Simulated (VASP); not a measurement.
# Co (P6/mmm) in VASP: further runs

Co is run at these levels: PBE; tasks: single point.

Program: VASP 6.6.1. These are calculated values, not measurements. Logs are shortened: lines on timing, memory, paths and dates and some standing lists are left out, and cuts for length are marked.

### 1 The cell of the first run

It takes space group P6/mmm (No. 191, hexagonal). The conventional cell has a = 2.245 Å, b = 2.245 Å, c = 2.125 Å, α = 90.00°, β = 90.00°, γ = 120.00°. Within 2.8 Å of Co (site symmetry 6/mmm) lie 8 Co at 2.13 to 2.25 Å.

This isn't the form of Co at room conditions, which is hcp.

### 2 Single point, PBE, collinear spin, ferromagnetic start

INCAR

```
PREC     = Accurate       # precision mode
ENCUT    = 520            # plane-wave cutoff, eV
EDIFF    = 1E-6           # SCF threshold, eV
ISMEAR   = -1             # smearing method
SIGMA    = 0.05           # smearing width, eV
LREAL    = F              # projectors in reciprocal space
LASPH    = T              # aspherical terms in the spheres
NELM     = 150            # most SCF steps
ALGO     = Normal         # electronic algorithm
ISIF     = 2              # what is computed and relaxed
LWAVE    = F              # write WAVECAR
LCHARG   = F              # write CHGCAR
ISPIN    = 2              # spin polarisation
MAGMOM   = 1.7            # initial moments
LORBIT   = 11             # projections on sites
LMAXMIX  = 4              # l up to which the mixer works
GGA      = PE             # functional
NBANDS   = 14             # bands
```

KPOINTS

```
Automatic mesh
0
Gamma
  20 20 18
```

POSCAR

```
Co
1.0
    2.2450837569      0.0000000000      0.0000000000
   -1.1225418785      1.9442995671      0.0000000000
    0.0000000000      0.0000000000      2.1254025874
Co
1
Direct
    0.0000000000      0.0000000000      0.0000000000
```

Potentials or basis: VASP PAW PBE potentials, release 64 (Co).

Command:

```
cat potpaw_PBE.64/Co/POTCAR > POTCAR
mpirun -np 1 vasp_std > vasp.out
```

OUTCAR:

```text
PREC = Accurate
   ENCUT = 520
   EDIFF = 1E-6
   ISMEAR = -1
   LREAL = F
   LASPH = T
   NELM = 150
   ISIF = 2
   ISPIN = 2
   LORBIT = 11
   GGA = PE

 ion  position               nearest neighbor table
   1  0.000  0.000  0.000-

  LATTYP: Found a hexagonal cell.
 ALAT       =     2.2450837569
 C/A-ratio  =     0.9466918911

  Lattice vectors:

 A1 = (   2.2450837569,   0.0000000000,   0.0000000000)
 A2 = (  -1.1225418785,   1.9442995671,   0.0000000000)
 A3 = (   0.0000000000,   0.0000000000,   2.1254025874)

Analysis of symmetry for initial positions (statically):
=====================================================================
 Subroutine PRICEL returns:
 Original cell was already a primitive cell.

 Routine SETGRP: Setting up the symmetry group for a
 hexagonal supercell.

 Subroutine GETGRP returns: Found 24 space group operations
 (whereof 24 operations were pure point group operations)
 out of a pool of 24 trial point group operations.

The static configuration has the point symmetry D_6h.

Analysis of symmetry for dynamics (positions and initial velocities):
=====================================================================
 Subroutine PRICEL returns:
 Original cell was already a primitive cell.

 Routine SETGRP: Setting up the symmetry group for a
 hexagonal supercell.

 Subroutine GETGRP returns: Found 24 space group operations
 (whereof 24 operations were pure point group operations)
 out of a pool of 24 trial point group operations.

The dynamic configuration has the point symmetry D_6h.

Analysis of structural, dynamic, and magnetic symmetry:
=====================================================================
 Subroutine PRICEL returns:
 Original cell was already a primitive cell.

 Routine SETGRP: Setting up the symmetry group for a
 hexagonal supercell.

 Subroutine GETGRP returns: Found 24 space group operations
 (whereof 24 operations were pure point group operations)
 out of a pool of 24 trial point group operations.

The overall configuration has the point symmetry D_6h.

 Subroutine INISYM returns: Found 24 space group operations
 (whereof 24 operations are pure point group operations),
 and found     1 'primitive' translations

----------------------------------------------------------------------------------------

                                     Primitive cell

  volume of cell :       9.2776

  direct lattice vectors                    reciprocal lattice vectors
     2.245083757  0.000000000  0.000000000     0.445417681  0.257162018  0.000000000
    -1.122541879  1.944299567  0.000000000     0.000000000  0.514324036  0.000000000
     0.000000000  0.000000000  2.125402587     0.000000000  0.000000000  0.470499098

  length of vectors
     2.245083757  2.245083757  2.125402587     0.514324036  0.514324036  0.470499098

  position of ions in fractional coordinates (direct lattice)
     0.000000000  0.000000000  0.000000000

  ion indices of the primitive-cell ions
   primitive index   ion index
                 1           1

----------------------------------------------------------------------------------------

 KPOINTS: Automatic mesh

Automatic generation of k-mesh.
 Grid dimensions read from file:
 generate k-points for:   20   20   18

 Generating k-lattice:

  Cartesian coordinates                     Fractional coordinates (reciprocal lattice)
     0.022270884  0.012858101  0.000000000     0.050000000  0.000000000  0.000000000
     0.000000000  0.025716202  0.000000000     0.000000000  0.050000000  0.000000000
     0.000000000  0.000000000  0.026138839     0.000000000  0.000000000  0.055555556

  Length of vectors
     0.025716202  0.025716202  0.026138839

  Shift w.r.t. Gamma in fractional coordinates (k-lattice)
     0.000000000  0.000000000  0.000000000

 Subroutine IBZKPT returns following result:
 ===========================================

 Found    440 irreducible k-points:

 Following reciprocal coordinates:
            Coordinates               Weight
  0.000000  0.000000  0.000000      1.000000
  0.050000  0.000000  0.000000      6.000000
  0.100000  0.000000  0.000000      6.000000
  0.150000  0.000000  0.000000      6.000000
  0.200000  0.000000  0.000000      6.000000
  0.250000  0.000000  0.000000      6.000000
[... 16 lines left out ...]
  0.200000  0.100000  0.000000     12.000000
  0.250000  0.100000  0.000000     12.000000
 [... further k-points ...]
   k-points           NKPTS =    440   k-points in BZ     NKDIM =    440   number of bands    NBANDS=     14
   number of dos      NEDOS =    301   number of ions     NIONS =      1
   total plane-waves  NPLWV =   5184
   dimension x,y,z NGX =    18 NGY =   18 NGZ =   16
   dimension x,y,z NGXF=    36 NGYF=   36 NGZF=   32
   ions per type =               1
   NGX,Y,Z   is equivalent  to a cutoff of  13.33, 13.33, 12.51 a.u.
   NGXF,Y,Z  is equivalent  to a cutoff of  26.66, 26.66, 25.03 a.u.
 SYSTEM =  unknown system
[... 30 lines left out ...]
  volume/ion in A,a.u.               =       9.28        62.61
  Fermi-wavevector in a.u.,A,eV,Ry     =   1.620603  3.062496 35.733725  2.626355
  Thomas-Fermi vector in A             =   2.714515
   LORBIT       =     11    0 simple, 1 ext, 2 COOP (PROOUT), +10 PAW based schemes
   GGA     = PE    functional components
   LHFCALC =     F    Hartree Fock is set to
   AEXX    =    0.0000 exact exchange contribution
   IVDW    =     0    specifies the selected vdW correction
   LEPSILON=     F    determine dielectric tensor
   LRPA    =     F    only Hartree local field effects (RPA)
 spin polarized calculation
  energy-cutoff  :      520.00
  volume of cell :        9.28
 maximum number of plane-waves:       260
 NGX is ok and might be reduce to    18
   NGX =  9   NGY =  9   NGZ =  7

 number of electron       8.9999998 magnetization       1.0956462

 Free energy of the ion-electron system (eV)
  ---------------------------------------------------
  ext. energy  EPLUGINS =         0.00000000
  ---------------------------------------------------
  free energy    TOTEN  =        -6.08545536 eV

  energy without entropy =       -6.07407318  energy(sigma->0) =       -6.07976427

 E-fermi :  12.8765     XC(G=0): -14.2912

 val. band max:       12.8711946912   @ k =   0.2000   0.1500   0.4444
 cond. band min:      12.8779129162   @ k =   0.4000   0.0000   0.0556
 fundamental gap:      0.0067182250
 Fermi energy:        12.8764508982

 spin component 1

 k-point     1 :       0.0000    0.0000    0.0000
  band No.  band energies     occupation
      1       2.8755      1.00000
      2       7.6712      1.00000
      3      10.1394      1.00000
      4      10.1394      1.00000
      5      12.7192      0.95867
      6      12.7192      0.95867
      7      35.4840      0.00000
      8      37.3039      0.00000
      9      41.8418      0.00000
     10      43.5782      0.00000
     11      43.5782      0.00000
     12      45.5229      0.00000
     13      45.5229      0.00000
     14      49.5026      0.00000
[... 375 lines left out ...]
 k-point    24 :       0.2500    0.1000    0.0000
  band No.  band energies     occupation
      1       6.3585      1.00000
      2       8.3059      1.00000
      3       9.3270      1.00000
      4      11.5624      1.00000
      5      12.4205      0.99989
      6      12.4423      0.99983
      7      26.7939      0.00000
      8      31.7272      0.00000
      9      40.9358      0.00000
     10      41.8548      0.00000
     11      42.8711      0.00000
     12      49.8108      0.00000
     13      52.8766      0.00000
     14      54.6350      0.00000

 [... further k-points ...]

 spin component 2

 k-point     1 :       0.0000    0.0000    0.0000
  band No.  band energies     occupation
      1       3.0076      1.00000
      2       8.3178      1.00000
      3      11.0758      1.00000
      4      11.0758      1.00000
      5      14.3321      0.00000
      6      14.3321      0.00000
      7      35.8126      0.00000
      8      37.2425      0.00000
      9      42.0069      0.00000
     10      44.0428      0.00000
     11      44.0428      0.00000
     12      45.7308      0.00000
     13      45.7308      0.00000
     14      51.6254      0.00000
[... 375 lines left out ...]
 k-point    24 :       0.2500    0.1000    0.0000
  band No.  band energies     occupation
      1       6.5997      1.00000
      2       9.0191      1.00000
      3      10.0030      1.00000
      4      13.0755      0.01832
      5      13.4156      0.00002
      6      14.0113      0.00000
      7      27.1826      0.00000
      8      32.0511      0.00000
      9      41.3448      0.00000
     10      41.9162      0.00000
     11      43.1265      0.00000
     12      51.9289      0.00000
     13      53.2659      0.00000
     14      54.9033      0.00000

 [... further k-points ...]

------------------------ aborting loop because EDIFF is reached ----------------------------------------

  FORCE on cell =-STRESS in cart. coord.  units (eV):
  Direction    XX          YY          ZZ          XY          YZ          ZX
  --------------------------------------------------------------------------------------
  -------------------------------------------------------------------------------------
  Total        3.9424104      3.9424104      3.8668262     -0.0000000     -0.0000000     -0.0000000
  in kB      680.8249787    680.8249787    667.7721588     -0.0000000     -0.0000000     -0.0000000
  external PRESSURE =     676.4740388 kB  Pullay stress =       0.0000000 kB

 VOLUME and BASIS-vectors are now :
 -----------------------------------------------------------------------------
  energy-cutoff  :      520.00
  volume of cell :        9.28
      direct lattice vectors                 reciprocal lattice vectors
     2.245083757  0.000000000  0.000000000     0.445417681  0.257162018  0.000000000
    -1.122541879  1.944299567  0.000000000     0.000000000  0.514324036  0.000000000
     0.000000000  0.000000000  2.125402587     0.000000000  0.000000000  0.470499098

 POSITION                                       TOTAL-FORCE (eV/Angst)
 -----------------------------------------------------------------------------------
      0.00000      0.00000      0.00000         0.000000      0.000000      0.000000
 -----------------------------------------------------------------------------------
    total drift:                                0.000000      0.000000      0.000000

  FREE ENERGIE OF THE ION-ELECTRON SYSTEM (eV)
  ---------------------------------------------------
  free  energy   TOTEN  =        -6.0854553552 eV

  energy  without entropy=       -6.0740731814  energy(sigma->0) =       -6.07976427

 total charge

# of ion       s       p       d       tot
------------------------------------------
    1        0.596   0.653   7.503   8.752

 magnetization (x)

# of ion       s       p       d       tot
------------------------------------------
    1        0.006  -0.001   1.080   1.086
```

It took 2.5 min on 1 thread of Intel Xeon 8259CL, shared host; peak memory 0.2 GiB.

Results:

* Free energy: -6.0855 eV
* Pressure: 67.6 GPa
* Net moment: 1.10 μB per cell
* Site moments: Co +1.09 μB
* Valence electrons inside the program's atomic spheres: Co 8.75

Stress tensor (GPa, compression positive):
```
68.08  0.00  0.00
 0.00 68.08  0.00
 0.00  0.00 66.78
```

Levels at points of the mesh, in eV from the Fermi level:
Spin up:
```
           k point  band 3  band 4  band 5  band 6  band 7  band 8
(0.00, 0.00, 0.00)   -2.74   -2.74   -0.16   -0.16   22.61   24.43
(0.50, 0.00, 0.00)   -1.84   -0.63   -0.50    0.34    7.61   19.33
(0.00, 0.00, 0.50)   -2.27   -2.05   -1.81   -1.81    6.09   30.12
(0.50, 0.00, 0.50)   -2.55    0.49    1.18    7.58    7.81   14.64
```
Spin down:
```tsv
k point	band 2	band 3	band 4	band 5	band 6	band 7
(0.00, 0.00, 0.00)	-4.56	-1.80	-1.80	1.46	1.46	22.94
(0.50, 0.00, 0.00)	-3.66	-0.53	-0.36	1.09	1.43	8.25
(0.00, 0.00, 0.50)	-1.95	-1.30	-1.30	-0.31	-0.31	6.73
(0.50, 0.00, 0.50)	-3.90	-1.13	1.58	2.07	7.76	7.99
```

Caveat: the cell stands under pressure.

### 3 Single point, PBE, collinear spin, ferromagnetic start

INCAR

```
SYSTEM = Co
ALGO = Normal ; EDIFF = 1E-6
ENCUT = 520 ; GGA = PE
ISIF = 2 ; ISMEAR = -1
ISPIN = 2 ; LASPH = .True.
LCHARG = .False. ; LMAXMIX = 4
LORBIT = 11 ; LREAL = .False.
LWAVE = .False. ; MAGMOM = 1.7
NBANDS = 14 ; NELM = 150
PREC = Accurate ; SIGMA = 0.05
```

KPOINTS

```
k-points
0
Gamma
  20 20 18
  0 0 0
```

POSCAR

```
Co
1.0
    2.2457636068      0.0000000000      0.0000000000
   -1.1228818034      1.9448883343      0.0000000000
    0.0000000000      0.0000000000      2.1241515331
Co
1
Direct
    0.0000000000      0.0000000000      0.0000000000
```

Potentials or basis: VASP PAW PBE potentials, release 64 (Co).

Command:

```
cat potpaw_PBE.64/Co/POTCAR > POTCAR
mpirun -np 1 vasp_std > vasp.out
```

It took 3 min on 1 thread of Intel Xeon 8259CL, shared host; peak memory 0.2 GiB.

It converged, with:

```yaml
Free_energy: -6.0856 eV
Pressure: 67.7 GPa
Net_moment: 1.10 μB per cell
Site_moments: Co +1.09 μB
Valence_electrons_inside_the_program's_atomic_spheres: Co 8.75
```

Stress tensor (GPa, compression positive):
```
67.91  0.00  0.00
 0.00 67.91  0.00
 0.00  0.00 67.13
```

Levels at points of the mesh, in eV from the Fermi level:
Spin up:
| k point | band 3 | band 4 | band 5 | band 6 | band 7 | band 8 |
| --- | --- | --- | --- | --- | --- | --- |
| (0.00, 0.00, 0.00) | -2.74 | -2.74 | -0.16 | -0.16 | 22.64 | 24.41 |
| (0.50, 0.00, 0.00) | -1.83 | -0.63 | -0.50 | 0.34 | 7.60 | 19.31 |
| (0.00, 0.00, 0.50) | -2.27 | -2.04 | -1.81 | -1.81 | 6.10 | 30.12 |
| (0.50, 0.00, 0.50) | -2.56 | 0.48 | 1.18 | 7.59 | 7.81 | 14.64 |
Spin down:
```
           k point  band 1  band 2  band 3  band 4  band 5  band 6  band 7  band 8
(0.00, 0.00, 0.00)   -9.87   -4.56   -1.80   -1.80    1.46    1.46   22.97   24.35
(0.50, 0.00, 0.00)   -5.46   -3.67   -0.54   -0.36    1.10    1.43    8.24   19.57
(0.00, 0.00, 0.50)   -4.83   -1.94   -1.30   -1.30   -0.31   -0.31    6.74   30.14
(0.50, 0.00, 0.50)   -5.43   -3.89   -1.13    1.58    2.07    7.77    8.00   15.28
```

Caveat: the cell stands under pressure.

### 4 Single point, PBE, collinear spin, ferromagnetic start

INCAR

```
PREC = Accurate
ENCUT = 520
EDIFF = 1E-6
ISMEAR = -1
SIGMA = 0.05
LREAL = F
LASPH = T
NELM = 150
ALGO = Normal
ISIF = 2
LWAVE = F
LCHARG = F
ISPIN = 2
MAGMOM = 1.7 1.7 1.7
LORBIT = 11
LMAXMIX = 4
GGA = PE
NBANDS = 24
```

KPOINTS

```
regular mesh
0
Gamma
  10 10 14
```

POSCAR

```
Co
1.0
    3.7062258539      0.0000000000      0.0000000000
   -1.8531129270      3.2096857417      0.0000000000
    0.0000000000      0.0000000000      2.2580463784
Co
3
Direct
    0.0000000000      0.0000000000      0.0000000000
    0.3333333333      0.6666666667      0.5000000000
    0.6666666667      0.3333333333      0.5000000000
```

Command:

```
cat potpaw_PBE.64/Co/POTCAR > POTCAR
mpirun -np 1 vasp_std > vasp.out
```

It took 4.4 min on 1 thread of Intel Xeon 8259CL, shared host; peak memory 0.22 GiB.

It converged, with:

```
Free energy                                           : -19.7898 eV
Pressure                                              : 67.6 GPa
Net moment                                            : 4.26 μB per cell
Site moments                                          : Co +1.44, +1.38 (each value once) μB
Valence electrons inside the program's atomic spheres : Co 8.67, 8.78 (each value once)
```

Stress tensor (GPa, compression positive):
```
67.48  0.00  0.00
 0.00 67.48  0.00
 0.00  0.00 67.84
```

Levels at points of the mesh, in eV from the Fermi level:
Spin up:
| k point | band 13 | band 14 | band 15 | band 16 | band 17 | band 18 | band 19 | band 20 |
| --- | --- | --- | --- | --- | --- | --- | --- | --- |
| (0.00, 0.00, 0.00) | -1.96 | -1.96 | -0.36 | -0.36 | 7.60 | 7.60 | 7.62 | 7.62 |
| (0.50, 0.00, 0.00) | -0.87 | -0.83 | -0.72 | -0.42 | -0.18 | 0.08 | 8.65 | 17.77 |
| (0.00, 0.00, 0.50) | -0.49 | -0.49 | 0.41 | 1.54 | 2.71 | 11.49 | 12.20 | 12.20 |
| (0.50, 0.00, 0.50) | -0.83 | -0.38 | 0.11 | 2.01 | 2.69 | 6.49 | 7.77 | 10.38 |
Spin down:
| k point | band 8 | band 9 | band 10 | band 11 | band 12 | band 13 | band 14 | band 15 |
| --- | --- | --- | --- | --- | --- | --- | --- | --- |
| (0.00, 0.00, 0.00) | -1.98 | -1.20 | -1.20 | -0.40 | -0.40 | -0.34 | -0.34 | 1.48 |
| (0.50, 0.00, 0.00) | -2.01 | -1.24 | -0.25 | -0.20 | 0.11 | 0.56 | 0.97 | 1.01 |
| (0.00, 0.00, 0.50) | -1.38 | -1.29 | -1.29 | 0.84 | 0.84 | 1.13 | 1.13 | 1.70 |
| (0.50, 0.00, 0.50) | -1.42 | -1.19 | -0.86 | -0.23 | 0.49 | 0.97 | 1.35 | 1.56 |

Caveat: the cell stands under pressure.

### 5 Single point, PBE, collinear spin, ferromagnetic start

INCAR

```
  PREC = Accurate
  ENCUT = 520
  EDIFF = 1E-6
  ISMEAR = -1
  SIGMA = 0.05
  LREAL = F
  LASPH = T
  NELM = 150
  ALGO = Normal
  ISIF = 2
  LWAVE = F
  LCHARG = F
  ISPIN = 2
  MAGMOM = 1.7 1.7 1.7
  LORBIT = 11
  LMAXMIX = 4
  GGA = PE
  NBANDS = 24
```

KPOINTS is that of step 4.

POSCAR

```
Co
1.0
    3.7057158389      0.0000000000      0.0000000000
   -1.8528579195      3.2092440557      0.0000000000
    0.0000000000      0.0000000000      2.2576423320
Co
3
Direct
    0.0000000000      0.0000000000      0.0000000000
    0.3333333333      0.6666666667      0.5000000000
    0.6666666667      0.3333333333      0.5000000000
```

Command:

```
cat potpaw_PBE.64/Co/POTCAR > POTCAR
mpirun -np 1 vasp_std > vasp.out
```

Wall time 3.9 min (1 thread of Intel Xeon 8259CL, shared host); peak memory 0.22 GiB.

It converged, with:

| Item | Value |
| --- | --- |
| Free energy | -19.7846 eV |
| Pressure | 67.8 GPa |
| Net moment | 4.26 μB per cell |
| Site moments | Co +1.44, +1.38 (each value once) μB |
| Valence electrons inside the program's atomic spheres | Co 8.68, 8.78 (each value once) |

Stress tensor (GPa, compression positive):
```
67.70  0.00  0.00
 0.00 67.70  0.00
 0.00  0.00 68.06
```

Levels at points of the mesh, in eV from the Fermi level:
Spin up:
```tsv
k point	band 12	band 13	band 14	band 15	band 16	band 17	band 18	band 19	band 20	band 21
(0.00, 0.00, 0.00)	-2.15	-1.96	-1.96	-0.36	-0.36	7.60	7.60	7.62	7.62	11.09
(0.50, 0.00, 0.00)	-0.97	-0.87	-0.83	-0.72	-0.42	-0.18	0.08	8.66	17.77	18.10
(0.00, 0.00, 0.50)	-0.91	-0.49	-0.49	0.41	1.54	2.71	11.49	12.20	12.20	13.07
(0.50, 0.00, 0.50)	-1.01	-0.83	-0.38	0.11	2.01	2.69	6.49	7.78	10.38	11.58
```
Spin down:
| k point | band 7 | band 8 | band 9 | band 10 | band 11 | band 12 | band 13 | band 14 | band 15 | band 16 |
| --- | --- | --- | --- | --- | --- | --- | --- | --- | --- | --- |
| (0.00, 0.00, 0.00) | -2.77 | -1.98 | -1.20 | -1.20 | -0.40 | -0.40 | -0.34 | -0.34 | 1.48 | 1.48 |
| (0.50, 0.00, 0.00) | -2.26 | -2.01 | -1.24 | -0.25 | -0.20 | 0.11 | 0.56 | 0.97 | 1.01 | 1.01 |
| (0.00, 0.00, 0.50) | -1.39 | -1.39 | -1.30 | -1.30 | 0.84 | 0.84 | 1.13 | 1.13 | 1.70 | 2.93 |
| (0.50, 0.00, 0.50) | -1.96 | -1.42 | -1.19 | -0.86 | -0.24 | 0.49 | 0.97 | 1.35 | 1.56 | 2.69 |

Caveat: the cell stands under pressure.

### 6 Summary

```csv
cell,k mesh,gap on the mesh (eV),pressure (GPa),moment (μB)
"a = 2.245, b = 2.245, c = 2.125 Å, angles 90.0, 90.0, 120.0°, 1 atom, atomic positions A",20 × 20 × 18,none,67.6,1.10
"a = 2.246, b = 2.246, c = 2.124 Å, angles 90.0, 90.0, 120.0°, 1 atom, atomic positions A",20 × 20 × 18,none,67.7,1.10
"a = 3.706, b = 3.706, c = 2.258 Å, angles 90.0, 90.0, 120.0°, 3 atoms, atomic positions B",10 × 10 × 14,none,67.8,4.26
```

Alike in all rows: task single point; level PBE; potentials or basis VASP PAW PBE potentials, release 64 (Co); spin collinear, ferromagnetic start; cutoff (eV) 520; smearing fermi-dirac 0.05 eV.

Caveats: the cell stands under pressure.

Absolute energies hang on the potentials; compare differences alone.
